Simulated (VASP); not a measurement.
# V2Sb3Ru (P-4m2) in VASP: single point with PBEsol

Aim: the single point of V2Sb3Ru with PBEsol.

Everything below comes from runs of VASP 6.6.1. Logs are shortened: lines on timing, memory, paths and dates and some standing lists are left out, and cuts for length are marked.

## 1. The cell of the first run

The structure is tetragonal, space group P-4m2 (No. 115). The conventional cell has a = 3.927 Å, b = 3.927 Å, c = 8.652 Å, α = 90.00°, β = 90.00°, γ = 90.00°. Within 4.0 Å of Sb (site symmetry 2mm) lie 5 V at 2.95 to 3.01 Å and 10 Sb at 3.43 to 3.93 Å and 2 Ru at 3.86 Å. Within 3.7 Å of Sb (site symmetry -4m2) lie 4 Ru at 2.78 Å and 4 V at 3.04 Å. V (site symmetry 2mm) has 7 Sb at 2.95 to 3.04 Å and 2 Ru at 3.04 Å and 4 V at 3.93 Å within 4.0 Å. Within 3.7 Å of Ru (site symmetry -4m2) lie 4 Sb at 2.78 Å and 4 V at 3.04 Å.

## 2. Single point, PBEsol

POSCAR

```
V2Sb3Ru
1.0
    3.9273590000      0.0000000000      0.0000000000
    0.0000000000      3.9273590000      0.0000000000
    0.0000000000      0.0000000000      8.6523410000
Sb V Ru
3 2 1
Direct
    0.0000000000      0.5000000000      0.3835000000
    0.5000000000      0.0000000000      0.6165000000
    0.5000000000      0.5000000000      0.0000000000
    0.0000000000      0.5000000000      0.7315000000
    0.5000000000      0.0000000000      0.2685000000
    0.0000000000      0.0000000000      0.0000000000
```

INCAR.step1

```
ALGO     = Normal         # electronic algorithm
EDIFF    = 1E-6           # SCF threshold, eV
ENCUT    = 520            # plane-wave cutoff, eV
GGA      = PS             # functional
ISIF     = 2              # what is computed and relaxed
ISMEAR   = -1             # smearing method
LASPH    = True           # aspherical terms in the spheres
LCHARG   = True           # write CHGCAR
LMAXMIX  = 4              # l up to which the mixer works
LREAL    = False          # projectors in reciprocal space
LWAVE    = False          # write WAVECAR
NBANDS   = 36             # bands
NELM     = 80             # most SCF steps
PREC     = Accurate       # precision mode
SIGMA    = 0.1            # smearing width, eV
```

KPOINTS.step1

```
k-points
0
Gamma
  9 9 4
```

INCAR.step2

```
ALGO     = Normal         # electronic algorithm
EDIFF    = 1E-6           # SCF threshold, eV
ENCUT    = 520            # plane-wave cutoff, eV
GGA      = PS             # functional
ICHARG   = 11             # starting density
ISIF     = 2              # what is computed and relaxed
ISMEAR   = -5             # smearing method
LASPH    = True           # aspherical terms in the spheres
LCHARG   = False          # write CHGCAR
LMAXMIX  = 4              # l up to which the mixer works
LORBIT   = 11             # projections on sites
LREAL    = False          # projectors in reciprocal space
LWAVE    = False          # write WAVECAR
NEDOS    = 2001           # points of the DOS
NELM     = 80             # most SCF steps
PREC     = Accurate       # precision mode
SIGMA    = 0.1            # smearing width, eV
```

KPOINTS.step2

```
k-points
0
Gamma
  14 14 6
```

Potentials or basis: VASP PAW PBE potentials, release 64 (Sb, V_sv, Ru_pv).

Started as:

```sh
> cat potpaw_PBE.64/Sb/POTCAR potpaw_PBE.64/V_sv/POTCAR potpaw_PBE.64/Ru_pv/POTCAR > POTCAR
> cp INCAR.step1 INCAR
> cp KPOINTS.step1 KPOINTS
> mpirun -np 1 vasp_std > vasp.out
> cp INCAR.step2 INCAR
> cp KPOINTS.step2 KPOINTS
> mpirun -np 1 vasp_std > vasp.out
```

OUTCAR:

```text
EDIFF = 1E-6
   ENCUT = 520
   GGA = PS
   ICHARG = 11
   ISIF = 2
   ISMEAR = -5
   LASPH = True
   LORBIT = 11
   LREAL = False
   NELM = 80
   PREC = Accurate

 ion  position               nearest neighbor table
   1  0.000  0.500  0.383-   5 2.95   5 2.95   5 2.95   5 2.95   4 3.01   2 3.43   2 3.43   2 3.43
                             2 3.43
   2  0.500  0.000  0.617-   4 2.95   4 2.95   4 2.95   4 2.95   5 3.01   1 3.43   1 3.43   1 3.43
                             1 3.43
   3  0.500  0.500  0.000-   6 2.78   6 2.78   6 2.78   6 2.78   5 3.04   4 3.04   4 3.04   5 3.04

   4  0.000  0.500  0.731-   2 2.95   2 2.95   2 2.95   2 2.95   1 3.01   6 3.04   6 3.04   3 3.04
                             3 3.04
   5  0.500  0.000  0.269-   1 2.95   1 2.95   1 2.95   1 2.95   2 3.01   3 3.04   6 3.04   6 3.04
                             3 3.04
   6  0.000  0.000  0.000-   3 2.78   3 2.78   3 2.78   3 2.78   4 3.04   5 3.04   5 3.04   4 3.04

  LATTYP: Found a simple tetragonal cell.
 ALAT       =     3.9273590000
 C/A-ratio  =     2.2030939876

  Lattice vectors:

 A1 = (   3.9273590000,   0.0000000000,   0.0000000000)
 A2 = (   0.0000000000,   3.9273590000,   0.0000000000)
 A3 = (   0.0000000000,   0.0000000000,   8.6523410000)

Analysis of symmetry for initial positions (statically):
=====================================================================
 Subroutine PRICEL returns:
 Original cell was already a primitive cell.

 Routine SETGRP: Setting up the symmetry group for a
 simple tetragonal supercell.

 Subroutine GETGRP returns: Found  8 space group operations
 (whereof  8 operations were pure point group operations)
 out of a pool of 16 trial point group operations.

The static configuration has the point symmetry D_2d.

Analysis of symmetry for dynamics (positions and initial velocities):
=====================================================================
 Subroutine PRICEL returns:
 Original cell was already a primitive cell.

 Routine SETGRP: Setting up the symmetry group for a
 simple tetragonal supercell.

 Subroutine GETGRP returns: Found  8 space group operations
 (whereof  8 operations were pure point group operations)
 out of a pool of 16 trial point group operations.

The dynamic configuration has the point symmetry D_2d.

 Subroutine INISYM returns: Found  8 space group operations
 (whereof  8 operations are pure point group operations),
 and found     1 'primitive' translations

----------------------------------------------------------------------------------------

                                     Primitive cell

  volume of cell :     133.4550

  direct lattice vectors                    reciprocal lattice vectors
     3.927359000  0.000000000  0.000000000     0.254624036  0.000000000  0.000000000
     0.000000000  3.927359000  0.000000000     0.000000000  0.254624036  0.000000000
     0.000000000  0.000000000  8.652341000     0.000000000  0.000000000  0.115575658

  length of vectors
     3.927359000  3.927359000  8.652341000     0.254624036  0.254624036  0.115575658

  position of ions in fractional coordinates (direct lattice)
     0.000000000  0.500000000  0.383500000
     0.500000000  0.000000000  0.616500000
     0.500000000  0.500000000  0.000000000
     0.000000000  0.500000000  0.731500000
     0.500000000  0.000000000  0.268500000
     0.000000000  0.000000000  0.000000000

  ion indices of the primitive-cell ions
   primitive index   ion index
                 1           1
                 2           2
                 3           3
                 4           4
                 5           5
                 6           6

----------------------------------------------------------------------------------------

 KPOINTS: k-points

Automatic generation of k-mesh.
 Grid dimensions read from file:
 generate k-points for:   14   14    6

 Generating k-lattice:

  Cartesian coordinates                     Fractional coordinates (reciprocal lattice)
     0.018187431  0.000000000  0.000000000     0.071428571  0.000000000  0.000000000
     0.000000000  0.018187431  0.000000000     0.000000000  0.071428571  0.000000000
     0.000000000  0.000000000  0.019262610     0.000000000  0.000000000  0.166666667

  Length of vectors
     0.018187431  0.018187431  0.019262610

  Shift w.r.t. Gamma in fractional coordinates (k-lattice)
     0.000000000  0.000000000  0.000000000

 TETIRR: Found   1764 inequivalent tetrahedra from     7056

 Subroutine IBZKPT returns following result:
 ===========================================

 Found    144 irreducible k-points:

 Following reciprocal coordinates:
            Coordinates               Weight
  0.000000  0.000000  0.000000      1.000000
  0.071429  0.000000  0.000000      4.000000
  0.142857  0.000000  0.000000      4.000000
  0.214286  0.000000  0.000000      4.000000
  0.285714  0.000000  0.000000      4.000000
  0.357143  0.000000  0.000000      4.000000
[... 16 lines left out ...]
  0.285714  0.214286  0.000000      8.000000
  0.357143  0.214286  0.000000      8.000000
 [... further k-points ...]
   k-points           NKPTS =    144   k-points in BZ     NKDIM =    144   number of bands    NBANDS=     33
   number of dos      NEDOS =   2001   number of ions     NIONS =      6
   total plane-waves  NPLWV =  57600
   dimension x,y,z NGX =    30 NGY =   30 NGZ =   64
   dimension x,y,z NGXF=    60 NGYF=   60 NGZF=  128
   ions per type =               3   2   1
   NGX,Y,Z   is equivalent  to a cutoff of  12.70, 12.70, 12.30 a.u.
   NGXF,Y,Z  is equivalent  to a cutoff of  25.40, 25.40, 24.59 a.u.
 SYSTEM =  unknown system
   PREC   = accura    normal or accurate (medium, high low for compatibility)
   ISTART =      0    job   : 0-new  1-cont  2-samecut
   ICHARG =     11    charge: 1-file 2-atom 10-const
   ISPIN  =      1    spin polarized calculation?
   LNONCOLLINEAR =      F non collinear calculations
   LSORBIT =      F    spin-orbit coupling
   LASPH  =      T    aspherical Exc in radial PAW
   ENCUT  =  520.0 eV  38.22 Ry    6.18 a.u.   7.30  7.30 16.09*2*pi/ulx,y,z
   NELM   =     80;   NELMIN=  2; NELMDL=  0     # of ELM steps
   EDIFF  = 0.1E-05   stopping-criterion for ELM
   LREAL  =      F    real-space projection
   EDIFFG = 0.1E-04   stopping-criterion for IOM
   NSW    =      0    number of steps for IOM
   IBRION =     -1    ionic relax: 0-MD 1-quasi-New 2-CG
   NFREE  =      0    steps in history (QN), initial steepest desc. (CG)
   ISIF   =      2    stress and relaxation
   ISYM   =      2    0-nonsym 1-usesym 2-fastsym
   POTIM  = 0.5000    time-step for ionic-motion
   TEBEG  =    0.0;   TEEND  =   0.0 temperature during run
   PSTRESS=    0.0 pullay stress
   NELECT =      55.0000    total number of electrons
   NUPDOWN=      -1.0000    fix difference up-down
   EMIN   =  10.00;   EMAX   =-10.00  energy-range for DOS
   EFERMI =   0.00;   METHOD = LEGACY
   ISMEAR =    -5;   SIGMA  =   0.10  broadening in eV -4-tet -1-fermi 0-gaus
   EFERMI_NEDOS =   21; number of points for ismear=-14 and -15
   IALGO  =     38    algorithm
   IMIX   =      4    mixing-type and parameters
     AMIX     =   0.40;   BMIX     =  1.00
     AMIX_MAG =   1.60;   BMIX_MAG =  1.00
  volume/ion in A,a.u.               =      22.24       150.10
  Fermi-wavevector in a.u.,A,eV,Ry     =   1.218290  2.302235 20.194192  1.484231
  Thomas-Fermi vector in A             =   2.353582
   LORBIT       =     11    0 simple, 1 ext, 2 COOP (PROOUT), +10 PAW based schemes
   GGA     = PS    functional components
   LHFCALC =     F    Hartree Fock is set to
   AEXX    =    0.0000 exact exchange contribution
   IVDW    =     0    specifies the selected vdW correction
   LEPSILON=     F    determine dielectric tensor
   LRPA    =     F    only Hartree local field effects (RPA)
 non-spin polarized calculation
 Fermi weights with tetrahedron method with Bloechl corrections
  energy-cutoff  :      520.00
  volume of cell :      133.45
 maximum number of plane-waves:      3640
 NGX is ok and might be reduce to    30

 number of electron      55.0000015 magnetization

 Free energy of the ion-electron system (eV)
  ---------------------------------------------------
  ext. energy  EPLUGINS =         0.00000000
  ---------------------------------------------------
  free energy    TOTEN  =       -40.91233269 eV

  energy without entropy =      -40.91233269  energy(sigma->0) =      -40.91233269

 E-fermi :   7.8479     XC(G=0): -10.9470

 val. band max:        7.8483465418   @ k =   0.1429   0.1429   0.1667
 cond. band min:       7.8260464620   @ k =   0.1429   0.1429   0.5000
 fundamental gap:     -0.0223000799
 Fermi energy:         7.8479418959

 k-point     1 :       0.0000    0.0000    0.0000
  band No.  band energies     occupation
      1     -56.4759      2.00000
      2     -56.4758      2.00000
      3     -34.1888      2.00000
      4     -34.1888      2.00000
      5     -33.9672      2.00000
      6     -30.4289      2.00000
[... 25 lines left out ...]
     32       8.1806      0.00000
     33       8.8175      0.00000

 k-point     2 :       0.0714    0.0000    0.0000
  band No.  band energies     occupation
      1     -56.4758      2.00000
      2     -56.4758      2.00000
      3     -34.1892      2.00000
      4     -34.1886      2.00000
      5     -33.9671      2.00000
      6     -30.4293      2.00000
[... 25 lines left out ...]
     32       8.3166      0.00000
     33       8.8385      0.00000
[... 754 lines left out ...]
     32       8.6447      0.00000
     33       8.9394      0.00000

 k-point    24 :       0.3571    0.2143    0.0000
  band No.  band energies     occupation
      1     -56.4755      2.00000
      2     -56.4755      2.00000
      3     -34.1955      2.00000
      4     -34.1903      2.00000
      5     -33.9664      2.00000
      6     -30.4351      2.00000
[... 25 lines left out ...]
     32       8.6643      0.00000
     33       8.9881      0.00000

 [... further k-points ...]

------------------------ aborting loop because EDIFF is reached ----------------------------------------

  FORCE on cell =-STRESS in cart. coord.  units (eV):
  Direction    XX          YY          ZZ          XY          YZ          ZX
  --------------------------------------------------------------------------------------
  -------------------------------------------------------------------------------------
  Total      -15.4459537    -15.4459537    -16.2673858      0.0000000      0.0000000      0.0000000
  in kB     -185.4344750   -185.4344750   -195.2960766      0.0000000      0.0000000      0.0000000
  external PRESSURE =    -188.7216755 kB  Pullay stress =       0.0000000 kB

 VOLUME and BASIS-vectors are now :
 -----------------------------------------------------------------------------
  energy-cutoff  :      520.00
  volume of cell :      133.45
      direct lattice vectors                 reciprocal lattice vectors
     3.927359000  0.000000000  0.000000000     0.254624036  0.000000000  0.000000000
     0.000000000  3.927359000  0.000000000     0.000000000  0.254624036  0.000000000
     0.000000000  0.000000000  8.652341000     0.000000000  0.000000000  0.115575658

 POSITION                                       TOTAL-FORCE (eV/Angst)
 -----------------------------------------------------------------------------------
      0.00000      1.96368      3.31817        -0.000000      0.000000     -0.163363
      1.96368      0.00000      5.33417        -0.000000      0.000000      0.163363
      1.96368      1.96368      0.00000        -0.000000      0.000000      0.000000
      0.00000      1.96368      6.32919         0.000000      0.000000      0.908334
      1.96368      0.00000      2.32315        -0.000000     -0.000000     -0.908334
      0.00000      0.00000      0.00000        -0.000000     -0.000000      0.000000
 -----------------------------------------------------------------------------------
    total drift:                                0.000000      0.000000      0.000000

  FREE ENERGIE OF THE ION-ELECTRON SYSTEM (eV)
  ---------------------------------------------------
  free  energy   TOTEN  =       -40.9123326886 eV

  energy  without entropy=      -40.9123326886  energy(sigma->0) =      -40.91233269

 total charge

# of ion       s       p       d       tot
------------------------------------------
    1        1.158   1.181   0.039   2.378
    2        1.158   1.181   0.039   2.378
    3        1.110   1.219   0.066   2.395
    4        2.193   6.098   2.944  11.235
    5        2.193   6.098   2.944  11.235
    6        0.291   6.121   6.083  12.494
--------------------------------------------------
tot          8.103  21.899  12.114  42.115
```

It took 14 min on 1 thread of Intel Xeon (Emerald Rapids), shared host; peak memory 0.69 GiB.

What came out:

- Valence electrons inside the program's atomic spheres: Sb 2.38, 2.40 (each value once); V 11.23; Ru 12.49

Levels at points of the mesh, in eV from the Fermi level:
| k point | band 26 | band 27 | band 28 | band 29 | band 30 | band 31 |
| --- | --- | --- | --- | --- | --- | --- |
| (0.00, 0.00, 0.00) | -0.82 | -0.14 | 0.18 | 0.24 | 0.27 | 0.27 |
| (0.50, 0.00, 0.00) | -0.40 | 0.06 | 0.17 | 0.46 | 0.49 | 0.55 |
| (0.50, 0.50, 0.00) | -0.77 | -0.68 | -0.23 | 0.09 | 0.09 | 0.64 |
| (0.00, 0.00, 0.50) | -0.68 | -0.53 | -0.08 | 0.16 | 0.26 | 0.50 |
| (0.50, 0.00, 0.50) | -0.78 | 0.10 | 0.10 | 0.24 | 0.62 | 0.65 |
| (0.50, 0.50, 0.50) | -0.98 | -0.68 | -0.22 | 0.08 | 0.12 | 0.66 |

Caveat: the PAW data sets were made with another functional, which shifts forces and pressure a little; spin-orbit coupling is left out, which moves the levels of the heavy elements; an odd number of electrons without spin polarisation forces a metal; a magnetic or distorted state may lie lower.
